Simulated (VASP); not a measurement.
A run of VASP 6.6.1:

INCAR

```
SYSTEM = Zn
PREC = Accurate
ENCUT = 520
EDIFF = 1E-7
ISMEAR = -1
SIGMA = 0.1
LREAL = .FALSE.
LASPH = .TRUE.
NELM = 80
ALGO = Normal
ISIF = 2
LWAVE = .FALSE.
LCHARG = .FALSE.
GGA = PS
NBANDS = 25
```

The input KPOINTS:

```
Automatic mesh
0
G
  8 8 12
  0 0 0
```

The input POSCAR:

```
Zn
1.0
    4.3517592339      0.0000000000      0.0000000000
   -2.1758796170      3.7687340477      0.0000000000
    0.0000000000      0.0000000000      2.6542660702
Zn
3
Direct
    1.0000000000      0.0000000000      1.0000000000
    0.3333333333      0.6666666667      0.5000000000
    0.6666666667      0.3333333333      0.5000000000
```

Potentials or basis: VASP PAW PBE potentials, release 64 (Zn).

Command:

```bash
$ cat potpaw_PBE.64/Zn/POTCAR > POTCAR
$ mpirun -np 1 vasp_std > vasp.out
```

Hardware: 1 thread of Intel Xeon 8481C, on a shared host.

Question: How long does it take, and how much memory?

Answer: Wall time 30 s on 1 thread of Intel Xeon 8481C (shared host), peak memory 0.19 GiB. Counts: scf iterations 13, k points 70.
